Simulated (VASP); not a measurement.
# Hf in VASP: single point with PBEsol+D4

Aim: the single point of Hf with PBEsol+D4.

Program: VASP 6.6.1. These are calculated values, not measurements. Logs are shortened: lines on timing, memory, paths and dates and some standing lists are left out, and cuts for length are marked.

### 1 The cell of the first run

The cell holds a slab with vacuum, 3 atoms: a = 3.185 Å, b = 3.185 Å, c = 25.075 Å, α = 90.00°, β = 90.00°, γ = 120.00°.

### 2 Single point, PBEsol+D4

INCAR

```
PREC = Accurate
ENCUT = 400
EDIFF = 1E-6
ISMEAR = 1
SIGMA = 0.1
LREAL = False
LASPH = True
NELM = 120
ALGO = Normal
ISIF = 2
LWAVE = False
LCHARG = False
LDIPOL = True
IDIPOL = 3
DIPOL = 0.5 0.5 0.375
GGA = PS
IVDW = 13
NBANDS = 22
GGA_COMPAT = False
NELMDL = -8
```

KPOINTS

```
Automatic mesh
0
Gamma
  12 12 1
```

POSCAR

```
Hf
1.0
    3.1854210977      0.0000000000      0.0000000000
   -1.5927105489      2.7586555924      0.0000000000
    0.0000000000      0.0000000000     25.0752403943
Hf
3
Direct
    0.6666666667      0.3333333333      0.2791598362
    0.3333333333      0.6666666667      0.3730184099
    0.6666666667      0.3333333333      0.4721021701
```

Potentials or basis: VASP PAW PBE potentials, release 64 (Hf_pv).

Started as:

```bash
$ cat potpaw_PBE.64/Hf_pv/POTCAR > POTCAR
$ mpirun -np 1 vasp_std > vasp.out
```

OUTCAR:

```text
PREC = Accurate
   ENCUT = 400
   EDIFF = 1E-6
   ISMEAR = 1
   LREAL = False
   LASPH = True
   NELM = 120
   ISIF = 2
   GGA = PS
   IVDW = 13
   NELMDL = -8

 ion  position               nearest neighbor table
   1  0.667  0.333  0.279-   2 2.99   2 2.99   2 2.99
   2  0.333  0.667  0.373-   1 2.99   1 2.99   1 2.99   3 3.09   3 3.09   3 3.09
   3  0.667  0.333  0.472-   2 3.09   2 3.09   2 3.09

  LATTYP: Found a hexagonal cell.
 ALAT       =     3.1854210977
 C/A-ratio  =     7.8718761587

  Lattice vectors:

 A1 = (   3.1854210977,   0.0000000000,   0.0000000000)
 A2 = (  -1.5927105489,   2.7586555924,   0.0000000000)
 A3 = (   0.0000000000,   0.0000000000,  25.0752403943)

Analysis of symmetry for initial positions (statically):
=====================================================================
 Subroutine PRICEL returns:
 Original cell was already a primitive cell.

 Routine SETGRP: Setting up the symmetry group for a
 hexagonal supercell.

 Subroutine GETGRP returns: Found  6 space group operations
 (whereof  6 operations were pure point group operations)
 out of a pool of 24 trial point group operations.

The static configuration has the point symmetry C_3v.

Analysis of symmetry for dynamics (positions and initial velocities):
=====================================================================
 Subroutine PRICEL returns:
 Original cell was already a primitive cell.

 Routine SETGRP: Setting up the symmetry group for a
 hexagonal supercell.

 Subroutine GETGRP returns: Found  6 space group operations
 (whereof  6 operations were pure point group operations)
 out of a pool of 24 trial point group operations.

The dynamic configuration has the point symmetry C_3v.

 Subroutine INISYM returns: Found  6 space group operations
 (whereof  6 operations are pure point group operations),
 and found     1 'primitive' translations

----------------------------------------------------------------------------------------

                                     Primitive cell

  volume of cell :     220.3482

  direct lattice vectors                    reciprocal lattice vectors
     3.185421098  0.000000000  0.000000000     0.313930237  0.181247707  0.000000000
    -1.592710549  2.758655592  0.000000000     0.000000000  0.362495414  0.000000000
     0.000000000  0.000000000 25.075240394     0.000000000  0.000000000  0.039879977

  length of vectors
     3.185421098  3.185421098 25.075240394     0.362495414  0.362495414  0.039879977

  position of ions in fractional coordinates (direct lattice)
     0.666666667  0.333333333  0.279159836
     0.333333333  0.666666667  0.373018410
     0.666666667  0.333333333  0.472102170

  ion indices of the primitive-cell ions
   primitive index   ion index
                 1           1
                 2           2
                 3           3

----------------------------------------------------------------------------------------

 KPOINTS: Automatic mesh

Automatic generation of k-mesh.
 Grid dimensions read from file:
 generate k-points for:   12   12    1

 Generating k-lattice:

  Cartesian coordinates                     Fractional coordinates (reciprocal lattice)
     0.026160853  0.015103976  0.000000000     0.083333333  0.000000000  0.000000000
     0.000000000  0.030207951  0.000000000     0.000000000  0.083333333  0.000000000
     0.000000000  0.000000000  0.039879977     0.000000000  0.000000000  1.000000000

  Length of vectors
     0.030207951  0.030207951  0.039879977

  Shift w.r.t. Gamma in fractional coordinates (k-lattice)
     0.000000000  0.000000000  0.000000000

 Subroutine IBZKPT returns following result:
 ===========================================

 Found     19 irreducible k-points:

 Following reciprocal coordinates:
            Coordinates               Weight
  0.000000  0.000000  0.000000      1.000000
  0.083333  0.000000  0.000000      6.000000
  0.166667 -0.000000  0.000000      6.000000
  0.250000  0.000000  0.000000      6.000000
  0.333333 -0.000000  0.000000      6.000000
  0.416667  0.000000  0.000000      6.000000
[... 11 lines left out ...]
  0.333333  0.250000  0.000000     12.000000
  0.333333  0.333333  0.000000      2.000000
   k-points           NKPTS =     19   k-points in BZ     NKDIM =     19   number of bands    NBANDS=     22
   number of dos      NEDOS =    301   number of ions     NIONS =      3
   total plane-waves  NPLWV =  96768
   dimension x,y,z NGX =    24 NGY =   24 NGZ =  168
   dimension x,y,z NGXF=    48 NGYF=   48 NGZF=  336
   ions per type =               3
   NGX,Y,Z   is equivalent  to a cutoff of  12.53, 12.53, 11.14 a.u.
   NGXF,Y,Z  is equivalent  to a cutoff of  25.05, 25.05, 22.28 a.u.
 SYSTEM =  unknown system
   PREC   = accura    normal or accurate (medium, high low for compatibility)
   ISTART =      0    job   : 0-new  1-cont  2-samecut
   ICHARG =      2    charge: 1-file 2-atom 10-const
   ISPIN  =      1    spin polarized calculation?
   LNONCOLLINEAR =      F non collinear calculations
   LSORBIT =      F    spin-orbit coupling
   LASPH  =      T    aspherical Exc in radial PAW
   ENCUT  =  400.0 eV  29.40 Ry    5.42 a.u.   5.19  5.19 40.89*2*pi/ulx,y,z
   NELM   =    120;   NELMIN=  2; NELMDL= -8     # of ELM steps
   EDIFF  = 0.1E-05   stopping-criterion for ELM
   LREAL  =      F    real-space projection
   EDIFFG = 0.1E-04   stopping-criterion for IOM
   NSW    =      0    number of steps for IOM
   IBRION =     -1    ionic relax: 0-MD 1-quasi-New 2-CG
   NFREE  =      0    steps in history (QN), initial steepest desc. (CG)
   ISIF   =      2    stress and relaxation
   ISYM   =      2    0-nonsym 1-usesym 2-fastsym
   POTIM  = 0.5000    time-step for ionic-motion
   TEBEG  =    0.0;   TEEND  =   0.0 temperature during run
   PSTRESS=    0.0 pullay stress
   NELECT =      30.0000    total number of electrons
   NUPDOWN=      -1.0000    fix difference up-down
   EMIN   =  10.00;   EMAX   =-10.00  energy-range for DOS
   EFERMI =   0.00;   METHOD = LEGACY
   ISMEAR =     1;   SIGMA  =   0.10  broadening in eV -4-tet -1-fermi 0-gaus
   EFERMI_NEDOS =   21; number of points for ismear=-14 and -15
   IALGO  =     38    algorithm
   IMIX   =      4    mixing-type and parameters
     AMIX     =   0.40;   BMIX     =  1.00
     AMIX_MAG =   1.60;   BMIX_MAG =  1.00
  volume/ion in A,a.u.               =      73.45       495.66
  Fermi-wavevector in a.u.,A,eV,Ry     =   0.842194  1.591516  9.650484  0.709291
  Thomas-Fermi vector in A             =   1.956861
   LORBIT       =      0    0 simple, 1 ext, 2 COOP (PROOUT), +10 PAW based schemes
   GGA     = PS    functional components
   LHFCALC =     F    Hartree Fock is set to
   AEXX    =    0.0000 exact exchange contribution
   IVDW    =    13    specifies the selected vdW correction
   LEPSILON=     F    determine dielectric tensor
   LRPA    =     F    only Hartree local field effects (RPA)
 non-spin polarized calculation
 Methfessel and Paxton  Order N= 1 SIGMA  =   0.10
  energy-cutoff  :      400.00
  volume of cell :      220.35
 maximum number of plane-waves:      4039
 NGX is ok and might be reduce to    24

 dipolmoment           0.000000      0.000000      0.000728 electrons x Angstroem

 number of electron      30.0000007 magnetization

 dipolmoment           0.000000      0.000000     -0.003078 electrons x Angstroem

 Free energy of the ion-electron system (eV)
  ---------------------------------------------------
  ext. energy  EPLUGINS =         0.00000000
  ---------------------------------------------------
  free energy    TOTEN  =       -29.34784750 eV

  energy without entropy =      -29.34711715  energy(sigma->0) =      -29.34760405

 E-fermi :  -1.4621     XC(G=0):  -4.2323

 val. band max:       -1.4781360611   @ k =   0.0000   0.0000   0.0000
 cond. band min:      -1.4515295014   @ k =   0.4167   0.0833   0.0000
 fundamental gap:      0.0266065597
 Fermi energy:        -1.4621218005

 k-point     1 :       0.0000    0.0000    0.0000
  band No.  band energies     occupation
      1     -32.4614      2.00000
      2     -32.2848      2.00000
      3     -31.8506      2.00000
      4     -31.8506      2.00000
      5     -31.7892      2.00000
      6     -31.7892      2.00000
[... 14 lines left out ...]
     21       0.2817     -0.00000
     22       0.2817     -0.00000

 k-point     2 :       0.0833    0.0000    0.0000
  band No.  band energies     occupation
      1     -32.4486      2.00000
      2     -32.2831      2.00000
      3     -31.8924      2.00000
      4     -31.8602      2.00000
      5     -31.8355      2.00000
      6     -31.7992      2.00000
[... 14 lines left out ...]
     21       0.3850     -0.00000
     22       0.4541     -0.00000

 k-point     3 :       0.1667   -0.0000    0.0000
  band No.  band energies     occupation
      1     -32.4136      2.00000
      2     -32.2805      2.00000
      3     -32.0040      2.00000
      4     -31.9529      2.00000
      5     -31.8864      2.00000
      6     -31.8265      2.00000
[... 14 lines left out ...]
     21       0.4300     -0.00000
     22       0.9539      0.00000
[... 351 lines left out ...]
 k-point    18 :       0.3333    0.2500    0.0000
  band No.  band energies     occupation
      1     -32.3534      2.00000
      2     -32.3120      2.00000
      3     -32.2889      2.00000
      4     -32.1953      2.00000
      5     -32.1660      2.00000
      6     -32.1271      2.00000
[... 14 lines left out ...]
     21       2.2496      0.00000
     22       2.4238      0.00000

 k-point    19 :       0.3333    0.3333    0.0000
  band No.  band energies     occupation
      1     -32.3033      2.00000
      2     -32.2962      2.00000
      3     -32.2656      2.00000
      4     -32.2209      2.00000
      5     -32.2093      2.00000
      6     -32.1865      2.00000
[... 14 lines left out ...]
     21       2.3304      0.00000
     22       2.6545      0.00000

------------------------ aborting loop because EDIFF is reached ----------------------------------------

 vacuum level on the upper side and lower side of the slab       (xc-potential included)        -0.038         0.024

  DFT-D4 for vdW energy calculation

  Edisp (eV):   -0.22689

  FORCE on cell =-STRESS in cart. coord.  units (eV):
  Direction    XX          YY          ZZ          XY          YZ          ZX
  --------------------------------------------------------------------------------------
  -------------------------------------------------------------------------------------
  Total      -3.53728    -3.53728    -0.88939     0.00000    -0.00000     0.00000
  in kB     -25.71997   -25.71997    -6.46687     0.00000    -0.00000     0.00000
  external pressure =      -19.30 kB  Pullay stress =        0.00 kB

 VOLUME and BASIS-vectors are now :
 -----------------------------------------------------------------------------
  energy-cutoff  :      400.00
  volume of cell :      220.35
      direct lattice vectors                 reciprocal lattice vectors
     3.185421098  0.000000000  0.000000000     0.313930237  0.181247707  0.000000000
    -1.592710549  2.758655592  0.000000000     0.000000000  0.362495414  0.000000000
     0.000000000  0.000000000 25.075240394     0.000000000  0.000000000  0.039879977

 POSITION                                       TOTAL-FORCE (eV/Angst)
 -----------------------------------------------------------------------------------
      1.59271      0.91955      7.00000         0.000000      0.000000     -0.068784
     -0.00000      1.83910      9.35353         0.000000      0.000000      0.478103
      1.59271      0.91955     11.83808        -0.000000      0.000000     -0.409319
 -----------------------------------------------------------------------------------
    total drift:                               -0.000000      0.000000     -0.000482

  FREE ENERGIE OF THE ION-ELECTRON SYSTEM (eV)
  ---------------------------------------------------
  free  energy   TOTEN  =       -29.5747357138 eV

  energy  without entropy=      -29.5740053578  energy(sigma->0) =      -29.57449226

 vacuum level on the upper side and lower side of the slab         2.734         2.876
```

It took 3.4 min on 1 thread of Intel Xeon (Emerald Rapids), shared host; peak memory 0.31 GiB.

Results:

```
Free energy                : -29.5747 eV
Largest force              : 0.478 eV/Å
Band gap on the k mesh     : zero (bands 15 and 16 overlap by 1.26 eV)
Dispersion energy per atom : -0.076 eV
```

Forces on the atoms (eV/Å):
```
Hf   0.000  0.000 -0.069
Hf   0.000  0.000  0.478
Hf   0.000  0.000 -0.409
```

Caveat: the PAW data sets were made with another functional, which shifts forces and pressure a little; spin-orbit coupling is left out, which moves the levels of the heavy elements.

The gap in the log of VASP goes by the Fermi energy; the results here count the filled bands.